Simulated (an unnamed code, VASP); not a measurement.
ScBPt3 in VASP and in the unnamed code

File INCAR:

```
PREC     = Accurate       # precision mode
ENCUT    = 520            # plane-wave cutoff, eV
EDIFF    = 1E-6           # SCF threshold, eV
ISMEAR   = 0              # smearing method
SIGMA    = 0.15           # smearing width, eV
LREAL    = False          # projectors in reciprocal space
LASPH    = True           # aspherical terms in the spheres
NELM     = 100            # most SCF steps
ALGO     = Fast           # electronic algorithm
ISIF     = 2              # what is computed and relaxed
LWAVE    = False          # write WAVECAR
LCHARG   = True           # write CHGCAR
GGA      = PE             # functional
LELF     = True           # ELF
LVHAR    = True         
NBANDS   = 30             # bands
```

Contents of KPOINTS:

```
regular mesh
0
Gamma
  12 12 12
```

The input POSCAR:

```
ScBPt3
1.0
    4.2545356034      0.0000000000      0.0000000000
    0.0000000000      4.2545356034      0.0000000000
    0.0000000000      0.0000000000      4.2545356034
Sc B Pt
1 1 3
Direct
   -0.0747903135     -0.0747903135      0.0000000000
    0.5000000000      0.5000000000      0.5000000000
    0.0000000000      0.5000000000      0.5000000000
    0.5000000000      0.5000000000      0.0000000000
    0.5000000000      0.0000000000      0.5000000000
```

Input for the unnamed code:

```yaml
crystal:
  lattice:
    - [4.2545356034, 0.0, 0.0]
    - [0.0, 4.2545356034, 0.0]
    - [0.0, 0.0, 4.2545356034]
  atoms:
    - { symbol: Sc, position: [-0.0747903135, -0.0747903135, 0.0] }
    - { symbol: B, position: [0.5, 0.5, 0.5] }
    - { symbol: Pt, position: [0.0, 0.5, 0.5] }
    - { symbol: Pt, position: [0.5, 0.5, 0.0] }
    - { symbol: Pt, position: [0.5, 0.0, 0.5] }
basis:
  ecutwfc: 420
kpoints:
  mp_grid: { grid: [12, 12, 12] }
hamiltonian:
  xc: pbe
scf:
  occupations: { method: gaussian, width: 0.15 }
output:
  forces: true
  stress: true
  eigenvalues: true
```

Alike in both runs: task single point; functional PBE; k mesh 12 × 12 × 12; occupations gaussian, width 0.15 eV; no spin polarisation.

|  | VASP | unnamed code |
| --- | --- | --- |
| version | VASP 6.6.1 | unnamed code |
| potentials or method | VASP PAW PBE potentials, release 64 (Sc_sv, B, Pt) | scalar-relativistic, plane waves, PAW |
| plane-wave cutoff (eV) | 520 | 420 |
| valence electrons in the cell | 44 | 68 |

|  | VASP | unnamed code | unnamed code less VASP |
| --- | --- | --- | --- |
| gap on the k mesh at the Fermi level (eV) | none | none | - |
| pressure (GPa) | 4.4 | 4.3 | -0.10 |
| traceless stress, the component that is largest in VASP (GPa) | 1.84 | 1.77 | -0.064 |
| rms of the force components (eV/Å) | 0.520 | 0.509 | -0.0108 |

Atom by atom the forces differ by 0.011 eV/Å (rms over components). A gap of «none» marks a metal or a gap that the smearing closes. VASP's potentials hold 44 valence electrons a cell and the unnamed code's 68, so a difference there can come from the potentials and not from the codes.

Neither program's run includes spin-orbit coupling.

Cost of the runs:

|  | VASP | unnamed code |
| --- | --- | --- |
| wall time | not given | 71 s |
| run on | 1 core | 1 thread |
| processor | Intel Xeon 6975P-C (Granite Rapids) | Arm Neoverse V1 |
| launch command | `mpirun -np 1 vasp_std > vasp.out` | `dft run input.yaml --threads 1 --pin off --max-ram 2560MiB --backend cpu --events-out ev --progress --plain --runs-dir out` |

Each run was timed once on a host shared with other jobs, which can slow it. A run may also have computed things that aren't shown. The unnamed code was a development build.
